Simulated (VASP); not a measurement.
A run of VASP 6.6.1:

INCAR

```
PREC = Accurate
ENCUT = 500
EDIFF = 1E-7
ISMEAR = 0
SIGMA = 0.05
LREAL = False
LASPH = True
NELM = 120
ALGO = Normal
ISIF = 3
LWAVE = False
LCHARG = False
IBRION = 2
NSW = 80
EDIFFG = -0.01
GGA_COMPAT = False
NELMIN = 4
```

File KPOINTS:

```
Automatic mesh
0
Gamma
  7 7 7
```

POSCAR

```
CdAg
1.0
    1.5107047250      0.8722057796      4.7833891733
   -1.5107047250      0.8722057796      4.7833891733
    0.0000000000     -1.7444115593      4.7833891733
Cd Ag
1 1
Direct
    0.5000000000      0.5000000000      0.5000000000
    0.0000000000      0.0000000000      0.0000000000
```

Potentials or basis: VASP PAW LDA potentials, release 64 (Cd, Ag).

Command:

```bash
$ cat potpaw_LDA.64/Cd/POTCAR potpaw_LDA.64/Ag/POTCAR > POTCAR
$ mpirun -np 1 vasp_std > vasp.out
```

Hardware: 1 thread of AMD EPYC 7R13 Processor (Zen 3) (shared host).

How long does it take, and how much memory?

It took 98 s on 1 thread of AMD EPYC 7R13 Processor (Zen 3), on a shared host, peak memory 0.19 GiB. Counts: scf iterations 29, k points 44, ion steps 3.
